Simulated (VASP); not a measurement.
Input of a VASP 6.6.1 run:

File INCAR:

```
PREC = Accurate
ENCUT = 600
EDIFF = 1E-6
ISMEAR = 0
SIGMA = 0.15
LREAL = False
LASPH = True
NELM = 120
ALGO = Normal
ISIF = 2
LWAVE = False
LCHARG = False
GGA = PS
NBANDS = 20
GGA_COMPAT = False
```

KPOINTS

```
Automatic mesh
0
Gamma
  18 18 10
```

POSCAR

```
Ta2C
1.0
    3.0953007044      0.0000000000      0.0000000000
   -1.5476503522      2.6806090424      0.0000000000
    0.0000000000      0.0000000000      4.9210802796
Ta C
2 1
Direct
    0.3333333333      0.6666666667      0.2528761934
    0.6666666667      0.3333333333      0.7471238066
    0.0000000000      0.0000000000     -0.0304811122
```

Potentials or basis: VASP PAW PBE potentials, release 64 (Ta_pv, C).

Command:

```bash
$ cat potpaw_PBE.64/Ta_pv/POTCAR potpaw_PBE.64/C/POTCAR > POTCAR
$ mpirun -np 1 vasp_std > vasp.out
```

Estimate the largest force.

2.679 eV/Å.

Predict the band gap on the k mesh.

zero (bands 13 and 14 overlap by 0.81 eV).

Stress tensor (GPa, compression positive):
```
2.58 0.00 0.00
0.00 2.58 0.00
0.00 0.00 2.05
```

Caveat: the cell differs from its parent crystal (atom 3 (C) moved by (+0.000, -0.150) A along x and z); the PAW data sets were made with another functional, which shifts forces and pressure a little; spin-orbit coupling is left out, which moves the levels of the heavy elements.

The PBEsol single point behind this (3 atoms in its input) took 2.8 min (wall time) on one MPI rank of virtual AMD Turin. The host was shared with other jobs, which can slow a run.
